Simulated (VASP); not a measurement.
# SrTiO3 (P4/mmm) in VASP: further runs, part 2 of 2

VASP 6.6.1. Earlier steps stand in the parts before.

### 4 Single point, PBEsol

INCAR

```
  ALGO = Normal
  EDIFF = 1E-6
  ENCUT = 600
  GGA = PS
  GGA_COMPAT = False
  ISIF = 2
  ISMEAR = 0
  LASPH = True
  LCHARG = False
  LREAL = False
  LWAVE = False
  NBANDS = 28
  NELM = 120
  PREC = Accurate
  SIGMA = 0.02
```

KPOINTS

```
k-points
0
Gamma
  8 8 8
```

POSCAR

```
SrTiO3
1.0
    3.8664308105      0.0000000000      0.0000000000
    0.0000000000      3.8664308105      0.0000000000
    0.0000000000      0.0000000000      3.9115201176
Sr O Ti
1 3 1
Direct
    0.0000000000      0.0000000000      0.0000000000
    0.5000000000      0.5000000000      0.0000000000
    0.0000000000      0.5000000000      0.5000000000
    0.5000000000      0.0000000000      0.5000000000
    0.5000000000      0.5000000000      0.5000000000
```

Potentials or basis: VASP PAW PBE potentials, release 64 (Sr_sv, O, Ti_sv).

The run is started by

```
> cat potpaw_PBE.64/Sr_sv/POTCAR potpaw_PBE.64/O/POTCAR potpaw_PBE.64/Ti_sv/POTCAR > POTCAR
> mpirun -np 1 vasp_std > vasp.out
```

OUTCAR:

```text
EDIFF = 1E-6
   ENCUT = 600
   GGA = PS
   ISIF = 2
   ISMEAR = 0
   LASPH = True
   LREAL = False
   NELM = 120
   PREC = Accurate

 ion  position               nearest neighbor table
   1  0.000  0.000  0.000-   2 2.73   2 2.73   2 2.73   2 2.73   4 2.75   3 2.75   3 2.75   3 2.75
                             4 2.75   4 2.75   4 2.75   3 2.75   5 3.36   5 3.36   5 3.36   5 3.36
   2  0.500  0.500  0.000-   5 1.96   5 1.96   1 2.73   1 2.73   1 2.73   1 2.73
   3  0.000  0.500  0.500-   5 1.93   5 1.93   1 2.75   1 2.75   1 2.75   1 2.75
   4  0.500  0.000  0.500-   5 1.93   5 1.93   1 2.75   1 2.75   1 2.75   1 2.75
[... 952 lines left out ...]
  -------------------------------------------------------------------------------------
  Total        1.0773570      1.0773570      0.0037220      0.0000000     -0.0000000      0.0000000
  in kB       29.5191719     29.5191719      0.1019802      0.0000000     -0.0000000      0.0000000
  external PRESSURE =      19.7134413 kB  Pullay stress =       0.0000000 kB

 VOLUME and BASIS-vectors are now :
 -----------------------------------------------------------------------------
  energy-cutoff  :      600.00
  volume of cell :       58.47
      direct lattice vectors                 reciprocal lattice vectors
     3.866430810  0.000000000  0.000000000     0.258636466  0.000000000  0.000000000
     0.000000000  3.866430810  0.000000000     0.000000000  0.258636466  0.000000000
     0.000000000  0.000000000  3.911520118     0.000000000  0.000000000  0.255655083

 POSITION                                       TOTAL-FORCE (eV/Angst)
 -----------------------------------------------------------------------------------
      0.00000      0.00000      0.00000         0.000000      0.000000      0.000000
      1.93322      1.93322      0.00000         0.000000      0.000000      0.000000
      0.00000      1.93322      1.95576         0.000000      0.000000      0.000000
      1.93322      0.00000      1.95576         0.000000      0.000000      0.000000
      1.93322      1.93322      1.95576         0.000000      0.000000      0.000000
 -----------------------------------------------------------------------------------
    total drift:                                0.000000     -0.000000     -0.000000

  FREE ENERGIE OF THE ION-ELECTRON SYSTEM (eV)
  ---------------------------------------------------
  free  energy   TOTEN  =       -42.0130865480 eV

  energy  without entropy=      -42.0130865480  energy(sigma->0) =      -42.01308655
```

OSZICAR:

```text
N       E                     dE             d eps       ncg     rms          rms(c)
DAV:   1     0.459892311850E+03    0.45989E+03   -0.23359E+04  4200   0.177E+03
DAV:   2    -0.345618364934E+01   -0.46335E+03   -0.44311E+03  4764   0.466E+02
DAV:   3    -0.492632344110E+02   -0.45807E+02   -0.45411E+02  5784   0.141E+02
DAV:   4    -0.515184819085E+02   -0.22552E+01   -0.22504E+01  6424   0.268E+01
DAV:   5    -0.515719739954E+02   -0.53492E-01   -0.53481E-01  5780   0.349E+00    0.276E+01
DAV:   6    -0.420987579330E+02    0.94732E+01   -0.48354E+01  5972   0.640E+01    0.156E+01
DAV:   7    -0.420982415641E+02    0.51637E-03   -0.68647E+00  5548   0.196E+01    0.115E+01
DAV:   8    -0.421458363486E+02   -0.47595E-01   -0.17267E+00  4960   0.141E+01    0.351E+00
DAV:   9    -0.420224472740E+02    0.12339E+00   -0.44871E-01  5000   0.699E+00    0.116E+00
DAV:  10    -0.420196637689E+02    0.27835E-02   -0.96681E-02  5224   0.206E+00    0.789E-01
DAV:  11    -0.420131204310E+02    0.65433E-02   -0.26569E-02  6332   0.165E+00    0.165E-01
DAV:  12    -0.420131002348E+02    0.20196E-04   -0.19638E-03  5008   0.514E-01    0.111E-01
DAV:  13    -0.420131004446E+02   -0.20984E-06   -0.68331E-04  6108   0.207E-01    0.585E-02
DAV:  14    -0.420130925780E+02    0.78667E-05   -0.44072E-05  5092   0.547E-02    0.291E-02
DAV:  15    -0.420130870038E+02    0.55742E-05   -0.15860E-05  6012   0.351E-02    0.158E-02
DAV:  16    -0.420130865392E+02    0.46454E-06   -0.10362E-05  4800   0.254E-02    0.232E-03
DAV:  17    -0.420130865480E+02   -0.88021E-08   -0.62532E-07  2732   0.769E-03
   1 F= -.42013087E+02 E0= -.42013087E+02  d E =-.713834E-43
```

Run time: 78 s. Hardware: 1 thread of Intel Xeon (Emerald Rapids), shared host; peak memory 0.28 GiB.

Results:

| Item | Value |
| --- | --- |
| Free energy | -42.0131 eV |
| Pressure | 2.0 GPa |
| Band gap on the k mesh | 1.81 eV (least direct gap 2.17 eV) |

Stress tensor (GPa, compression positive):
```
2.95 0.00 0.00
0.00 2.95 0.00
0.00 0.00 0.01
```

Levels at points of the mesh, in eV from the valence-band top:
```csv
k point,band 16,band 17,band 18,band 19,band 20,band 21,band 22,band 23,band 24,band 25
"(0.00, 0.00, 0.00)",-1.22,-1.22,-0.38,-0.36,-0.36,1.81,1.81,1.83,4.39,4.49
"(0.50, 0.00, 0.00)",-2.51,-2.49,-2.11,-0.77,-0.76,2.00,3.89,3.89,4.44,6.74
"(0.50, 0.50, 0.00)",-3.05,-1.76,-1.59,-1.59,-0.09,3.90,3.90,4.37,5.37,7.95
"(0.00, 0.00, 0.50)",-2.37,-2.37,-2.10,-0.74,-0.74,2.00,3.78,3.78,4.52,6.67
"(0.50, 0.00, 0.50)",-2.93,-1.74,-1.65,-1.65,-0.13,3.79,3.90,4.30,5.50,7.90
"(0.50, 0.50, 0.50)",-3.82,-3.82,-0.03,-0.03,0.00,4.55,4.55,4.61,6.89,6.89
```

Caveat: the PAW data sets were made with another functional, which shifts forces and pressure a little.

### 5 Summary

```tsv
cell	k mesh	smearing	gap on the mesh (eV)	pressure (GPa)
a = 3.866, b = 3.866, c = 3.912 Å, 5 atoms	6 × 6 × 6	gaussian 0.1 eV	1.81	2.0
a = 3.866, b = 3.866, c = 3.907 Å, 5 atoms	8 × 8 × 8	gaussian 0.02 eV	1.81	2.2
a = 3.866, b = 3.866, c = 3.912 Å, 5 atoms	8 × 8 × 8	gaussian 0.02 eV	1.81	2.0
```

Alike in all rows: task single point; level PBEsol; potentials or basis VASP PAW PBE potentials, release 64 (Sr_sv, O, Ti_sv); no spin polarisation; cutoff (eV) 600.

Caveats: the PAW data sets were made with another functional, which shifts forces and pressure a little.

Total energies depend on the potentials used, so only differences within one code and one set of settings carry meaning.
